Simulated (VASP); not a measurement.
# W16F (a cell with a defect) in VASP: single point with PBE

Aim: the single point of W16F (a cell with a defect) with PBE.

All numbers are computed with VASP 6.6.1; they aren't measurements. Logs are shortened: lines on timing, memory, paths and dates and some standing lists are left out, and cuts for length are marked.

## Step 1: The cell of the first run

The cell holds a defect, 17 atoms: a = 6.320 Å, b = 6.320 Å, c = 6.320 Å, α = 90.00°, β = 90.00°, γ = 90.00°.

## Step 2: Single point, PBE

Contents of INCAR:

```
ALGO = Normal
EDIFF = 1E-6
ENCUT = 520
GGA = PE
GGA_COMPAT = False
ISIF = 2
ISMEAR = -1
LASPH = True
LCHARG = True
LELF = True
LREAL = False
LVHAR = True
LWAVE = False
NBANDS = 130
NELM = 120
PREC = Accurate
SIGMA = 0.15
```

Contents of KPOINTS:

```
k-points
0
Gamma
  2 2 2
```

Contents of POSCAR:

```
W16F
1.0
    6.3200000000      0.0000000000      0.0000000000
    0.0000000000      6.3200000000      0.0000000000
    0.0000000000      0.0000000000      6.3200000000
W F
16 1
Direct
    0.0277675099      0.0001067304      0.0210929712
    0.4711644290      0.0001013738      0.0214914554
    0.0012064472      0.5001096870      0.0009388534
    0.0016115714      0.0001200930      0.4969095854
    0.2494928450      0.2552251852      0.2540281659
    0.4979242145      0.5001078827      0.0010112342
    0.4974820707      0.0001191731      0.4968616303
    0.7495804330      0.2521615050      0.2521909686
    0.0047207359      0.5001494317      0.4950889848
    0.2494902688      0.7449980639      0.2540364238
    0.2496124954      0.2517404445      0.7481141398
    0.4945057321      0.5001465517      0.4951016172
    0.7495794598      0.7480957256      0.2521814430
    0.7496302817      0.2785113259      0.7279266646
    0.2496101615      0.7485046747      0.7481399094
    0.7496229210      0.7218028389      0.7280590573
    0.7492100230      0.0002339128      0.8743541956
```

Potentials or basis: VASP PAW PBE potentials, release 64 (W_sv, F).

The run is started by

```console
> cat potpaw_PBE.64/W_sv/POTCAR potpaw_PBE.64/F/POTCAR > POTCAR
> mpirun -np 1 vasp_std > vasp.out
```

OUTCAR:

```text
EDIFF = 1E-6
   ENCUT = 520
   GGA = PE
   ISIF = 2
   ISMEAR = -1
   LASPH = True
   LREAL = False
   NELM = 120
   PREC = Accurate

 ion  position               nearest neighbor table
   1  0.028  0.000  0.021-  17 1.99  10 2.59   5 2.59  15 2.73  11 2.73  13 2.79   8 2.79   2 2.80
                             4 3.01  16 3.10  14 3.10   3 3.17   3 3.17   4 3.32
   2  0.471  0.000  0.021-  17 1.99  10 2.59   5 2.59  15 2.73  11 2.73  13 2.79   8 2.79   1 2.80
                             7 3.01  16 3.10  14 3.10   6 3.17   6 3.17   7 3.32
   3  0.001  0.500  0.001-   5 2.72  10 2.72  16 2.73  14 2.73  15 2.74  11 2.74   8 2.74  13 2.74
                             9 3.12   6 3.14   1 3.17   1 3.17   6 3.18   9 3.20
   4  0.002  0.000  0.497-   5 2.72  10 2.72  13 2.73   8 2.73  11 2.74  15 2.74  14 2.79  16 2.79
                             1 3.01   7 3.13   9 3.16   9 3.16   7 3.19   1 3.32
   5  0.249  0.255  0.254-   2 2.59   1 2.59   9 2.67  12 2.67   4 2.72   7 2.72   3 2.72   6 2.72
                            10 3.10  11 3.12   8 3.16   8 3.16  11 3.20  10 3.22
   6  0.498  0.500  0.001-   5 2.72  10 2.72  16 2.73  14 2.73  11 2.74  15 2.74   8 2.74  13 2.74
                            12 3.12   3 3.14   2 3.17   2 3.17   3 3.18  12 3.20
   7  0.497  0.000  0.497-   5 2.72  10 2.72  13 2.73   8 2.73  11 2.74  15 2.74  14 2.79  16 2.79
                             2 3.01   4 3.13  12 3.16  12 3.16   4 3.19   2 3.32
   8  0.750  0.252  0.252-  12 2.72   9 2.72   4 2.73   7 2.73   6 2.74   3 2.74   2 2.79   1 2.79
                            14 3.01  13 3.13   5 3.16   5 3.16  13 3.19  14 3.32
   9  0.005  0.500  0.495-  14 2.59  16 2.59  10 2.67   5 2.67  13 2.72   8 2.72  15 2.72  11 2.72
                            12 3.10   3 3.12   4 3.16   4 3.16   3 3.20  12 3.22
  10  0.249  0.745  0.254-   2 2.59   1 2.59   9 2.67  12 2.67   4 2.72   7 2.72   3 2.72   6 2.72
                             5 3.10  15 3.12  13 3.16  13 3.16  15 3.20   5 3.22
  11  0.250  0.252  0.748-  12 2.72   9 2.72   1 2.73   2 2.73   6 2.74   3 2.74   7 2.74   4 2.74
                             5 3.12  15 3.14  14 3.17  14 3.17  15 3.18   5 3.20
  12  0.495  0.500  0.495-  14 2.59  16 2.59  10 2.67   5 2.67  13 2.72   8 2.72  15 2.72  11 2.72
                             9 3.10   6 3.12   7 3.16   7 3.16   6 3.20   9 3.22
  13  0.750  0.748  0.252-  12 2.72   9 2.72   4 2.73   7 2.73   6 2.74   3 2.74   2 2.79   1 2.79
                            16 3.01   8 3.13  10 3.16  10 3.16   8 3.19  16 3.32
  14  0.750  0.279  0.728-  17 1.99   9 2.59  12 2.59   3 2.73   6 2.73   4 2.79   7 2.79  16 2.80
                             8 3.01   1 3.10   2 3.10  11 3.17  11 3.17   8 3.32
  15  0.250  0.749  0.748-  12 2.72   9 2.72   1 2.73   2 2.73   6 2.74   3 2.74   7 2.74   4 2.74
                            10 3.12  11 3.14  16 3.17  16 3.17  11 3.18  10 3.20
  16  0.750  0.722  0.728-  17 1.99   9 2.59  12 2.59   3 2.73   6 2.73   4 2.79   7 2.79  14 2.80
                            13 3.01   1 3.10   2 3.10  15 3.17  15 3.17  13 3.32
  17  0.749  0.000  0.874-  14 1.99  16 1.99   2 1.99   1 1.99

  LATTYP: Found a simple cubic cell.
 ALAT       =     6.3200000000

  Lattice vectors:

 A1 = (   6.3200000000,   0.0000000000,   0.0000000000)
 A2 = (   0.0000000000,   6.3200000000,   0.0000000000)
 A3 = (   0.0000000000,   0.0000000000,   6.3200000000)

Analysis of symmetry for initial positions (statically):
=====================================================================
 Subroutine PRICEL returns:
 Original cell was already a primitive cell.

 Routine SETGRP: Setting up the symmetry group for a
 simple cubic supercell.

 Subroutine GETGRP returns: Found  1 space group operations
 (whereof  1 operations were pure point group operations)
 out of a pool of 48 trial point group operations.

The static configuration has the point symmetry C_1 .

Analysis of symmetry for dynamics (positions and initial velocities):
=====================================================================
 Subroutine PRICEL returns:
 Original cell was already a primitive cell.

 Routine SETGRP: Setting up the symmetry group for a
 simple cubic supercell.

 Subroutine GETGRP returns: Found  1 space group operations
 (whereof  1 operations were pure point group operations)
 out of a pool of 48 trial point group operations.

The dynamic configuration has the point symmetry C_1 .

 Subroutine INISYM returns: Found  1 space group operations
 (whereof  1 operations are pure point group operations),
 and found     1 'primitive' translations

----------------------------------------------------------------------------------------

                                     Primitive cell

  volume of cell :     252.4360

  direct lattice vectors                    reciprocal lattice vectors
     6.320000000  0.000000000  0.000000000     0.158227848  0.000000000  0.000000000
     0.000000000  6.320000000  0.000000000     0.000000000  0.158227848  0.000000000
[... 61 lines left out ...]

  Shift w.r.t. Gamma in fractional coordinates (k-lattice)
     0.000000000  0.000000000  0.000000000

 Subroutine IBZKPT returns following result:
 ===========================================

 Found      8 irreducible k-points:

 Following reciprocal coordinates:
            Coordinates               Weight
  0.000000  0.000000  0.000000      1.000000
  0.500000  0.000000  0.000000      1.000000
  0.000000  0.500000  0.000000      1.000000
  0.000000  0.000000  0.500000      1.000000
  0.500000  0.500000  0.000000      1.000000
  0.000000  0.500000  0.500000      1.000000
  0.500000  0.000000  0.500000      1.000000
  0.500000  0.500000  0.500000      1.000000
   k-points           NKPTS =      8   k-points in BZ     NKDIM =      8   number of bands    NBANDS=    130
   number of dos      NEDOS =    301   number of ions     NIONS =     17
   total plane-waves  NPLWV = 110592
   dimension x,y,z NGX =    48 NGY =   48 NGZ =   48
   dimension x,y,z NGXF=    96 NGYF=   96 NGZF=   96
   ions per type =              16   1
   NGX,Y,Z   is equivalent  to a cutoff of  12.63, 12.63, 12.63 a.u.
   NGXF,Y,Z  is equivalent  to a cutoff of  25.25, 25.25, 25.25 a.u.
 SYSTEM =  unknown system
   PREC   = accura    normal or accurate (medium, high low for compatibility)
   ISTART =      0    job   : 0-new  1-cont  2-samecut
   ICHARG =      2    charge: 1-file 2-atom 10-const
   ISPIN  =      1    spin polarized calculation?
   LNONCOLLINEAR =      F non collinear calculations
   LSORBIT =      F    spin-orbit coupling
   LASPH  =      T    aspherical Exc in radial PAW
   ENCUT  =  520.0 eV  38.22 Ry    6.18 a.u.  11.75 11.75 11.75*2*pi/ulx,y,z
   NELM   =    120;   NELMIN=  2; NELMDL= -5     # of ELM steps
   EDIFF  = 0.1E-05   stopping-criterion for ELM
   LREAL  =      F    real-space projection
   EDIFFG = 0.1E-04   stopping-criterion for IOM
   NSW    =      0    number of steps for IOM
   IBRION =     -1    ionic relax: 0-MD 1-quasi-New 2-CG
   NFREE  =      0    steps in history (QN), initial steepest desc. (CG)
   ISIF   =      2    stress and relaxation
   ISYM   =      2    0-nonsym 1-usesym 2-fastsym
   POTIM  = 0.5000    time-step for ionic-motion
   TEBEG  =    0.0;   TEEND  =   0.0 temperature during run
   PSTRESS=    0.0 pullay stress
   NELECT =     231.0000    total number of electrons
   NUPDOWN=      -1.0000    fix difference up-down
   EMIN   =  10.00;   EMAX   =-10.00  energy-range for DOS
   EFERMI =   0.00;   METHOD = LEGACY
   ISMEAR =    -1;   SIGMA  =   0.15  broadening in eV -4-tet -1-fermi 0-gaus
   EFERMI_NEDOS =   21; number of points for ismear=-14 and -15
   IALGO  =     38    algorithm
   IMIX   =      4    mixing-type and parameters
     AMIX     =   0.40;   BMIX     =  1.00
     AMIX_MAG =   1.60;   BMIX_MAG =  1.00
  volume/ion in A,a.u.               =      14.85       100.21
  Fermi-wavevector in a.u.,A,eV,Ry     =   1.589382  3.003497 34.370175  2.526137
  Thomas-Fermi vector in A             =   2.688240
   LORBIT       =      0    0 simple, 1 ext, 2 COOP (PROOUT), +10 PAW based schemes
   GGA     = PE    functional components
   LHFCALC =     F    Hartree Fock is set to
   AEXX    =    0.0000 exact exchange contribution
   IVDW    =     0    specifies the selected vdW correction
   LEPSILON=     F    determine dielectric tensor
   LRPA    =     F    only Hartree local field effects (RPA)
 non-spin polarized calculation
  energy-cutoff  :      520.00
  volume of cell :      252.44
 maximum number of plane-waves:      6859
 NGX is ok and might be reduce to    48

 number of electron     230.9999989 magnetization

 Free energy of the ion-electron system (eV)
  ---------------------------------------------------
  ext. energy  EPLUGINS =         0.00000000
  ---------------------------------------------------
  free energy    TOTEN  =      -205.71885579 eV

  energy without entropy =     -205.16034427  energy(sigma->0) =     -205.43960003

 E-fermi :  11.8285     XC(G=0): -13.7655

 val. band max:       11.8084271065   @ k =   0.0000   0.5000   0.0000
 cond. band min:      11.8532886356   @ k =   0.0000   0.0000   0.0000
 fundamental gap:      0.0448615291
 Fermi energy:        11.8284919403

 k-point     1 :       0.0000    0.0000    0.0000
  band No.  band energies     occupation
      1     -62.3508      2.00000
      2     -62.3193      2.00000
      3     -62.2896      2.00000
      4     -62.2890      2.00000
      5     -62.1687      2.00000
      6     -62.1227      2.00000
[... 1029 lines left out ...]
    126      14.1947      0.00000
    127      14.2376      0.00000
 [bands above 127 left out]

------------------------ aborting loop because EDIFF is reached ----------------------------------------

  FORCE on cell =-STRESS in cart. coord.  units (eV):
  Direction    XX          YY          ZZ          XY          YZ          ZX
  --------------------------------------------------------------------------------------
  -------------------------------------------------------------------------------------
  Total       32.7159712     32.8471428     34.5510580      0.0006578     -0.0186981     -0.0601654
  in kB      207.6438937    208.4764228    219.2909447      0.0041751     -0.1186745     -0.3818619
  external PRESSURE =     211.8037538 kB  Pullay stress =       0.0000000 kB

 VOLUME and BASIS-vectors are now :
 -----------------------------------------------------------------------------
  energy-cutoff  :      520.00
  volume of cell :      252.44
      direct lattice vectors                 reciprocal lattice vectors
     6.320000000  0.000000000  0.000000000     0.158227848  0.000000000  0.000000000
     0.000000000  6.320000000  0.000000000     0.000000000  0.158227848  0.000000000
     0.000000000  0.000000000  6.320000000     0.000000000  0.000000000  0.158227848

 POSITION                                       TOTAL-FORCE (eV/Angst)
 -----------------------------------------------------------------------------------
      0.17549      0.00067      0.13331         0.102559      0.000564      0.046506
      2.97776      0.00064      0.13583        -0.117277      0.000858      0.040774
      0.00762      3.16069      0.00593         0.015412      0.000575      0.003213
      0.01019      0.00076      3.14047        -0.010531     -0.000052     -0.004860
      1.57679      1.61302      1.60546         0.001109      0.011498      0.022203
      3.14688      3.16068      0.00639        -0.014507      0.000595     -0.000482
[... 9 lines left out ...]
      4.73762      4.56179      4.60133        -0.002001     -0.118117     -0.066969
      4.73501      0.00148      5.52592         0.020343     -0.005535      0.016504
 -----------------------------------------------------------------------------------
    total drift:                               -0.000311      0.000108     -0.000302

  FREE ENERGIE OF THE ION-ELECTRON SYSTEM (eV)
  ---------------------------------------------------
  free  energy   TOTEN  =      -205.7188557926 eV

  energy  without entropy=     -205.1603442716  energy(sigma->0) =     -205.43960003
```

Run time: 8.4 min. Hardware: 1 thread of Oxide Virtual Turin-like, shared host; peak memory 0.39 GiB.

Results:

* Free energy: -205.7189 eV
* Pressure: 21.2 GPa
* Largest force: 0.138 eV/Å
* Band gap on the k mesh: zero (an odd number of electrons rules out a gap without spin polarisation)

Forces on the atoms (eV/Å):
```
W    0.103  0.001  0.047
W   -0.117  0.001  0.041
W    0.015  0.001  0.003
W   -0.011  0.000 -0.005
W    0.001  0.011  0.022
W   -0.015  0.001  0.000
W    0.013  0.000  0.001
W    0.000 -0.005  0.011
W    0.004  0.000 -0.020
W    0.001 -0.011  0.021
W   -0.002  0.015  0.002
W   -0.008  0.000 -0.022
W    0.000  0.004  0.012
W   -0.002  0.122 -0.064
W   -0.001 -0.015  0.001
W   -0.002 -0.118 -0.067
F    0.020 -0.006  0.017
```

Stress tensor (GPa, compression positive):
```
20.76  0.00 -0.04
 0.00 20.85 -0.01
-0.04 -0.01 21.93
```

Caveat: the k points lie up to 0.50 Å⁻¹ apart, too coarse for converged energies and pressures of a metal; spin-orbit coupling is left out, which moves the levels of the heavy elements.

The gap in the log of VASP goes by the Fermi energy; the results here count the filled bands.